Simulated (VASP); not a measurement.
SiO2, 9 atoms in the cell. It takes space group P3_221 (No. 154, trigonal). The conventional cell has a = 5.067 Å, b = 5.067 Å, c = 5.578 Å, α = 90.00°, β = 90.00°, γ = 120.00°. Within 2.1 Å of Si (site symmetry 2) lie 4 O at 1.61 to 1.62 Å. O (site symmetry 1) has 2 Si at 1.61 to 1.62 Å within 2.1 Å.  This cell differs from its parent crystal: strain +3.0%.

```yaml
Program: VASP 6.6.1
Task: single point
Functional: r2SCAN
Potentials_or_basis: VASP PAW PBE potentials, release 64 (Si, O)
Cutoff: 660 eV
k_mesh: 6 × 6 × 6
Occupations: gaussian, width 0.01 eV
Spin: no spin polarisation
Dipole_correction: no
Further_INCAR_settings: ALGO = Normal; EDIFF = 1e-06; NBANDS = 34
```

Potentials or basis: VASP PAW PBE potentials, release 64 (Si, O).

The run is started by

```bash
$ cat potpaw_PBE.64/Si/POTCAR potpaw_PBE.64/O/POTCAR > POTCAR
$ cp INCAR.step1 INCAR
$ mpirun -np 1 vasp_std > vasp.out
$ cp INCAR.step2 INCAR
$ mpirun -np 1 vasp_std > vasp.out
```

Hardware: 1 thread of Oxide Virtual Turin-like Processor, on a shared host.

Task: How long does it take, and how much memory?

Result: Wall time 15 min on 1 thread of Oxide Virtual Turin-like Processor, with other jobs on the host, peak memory 0.36 GiB. Counts: k points 34.
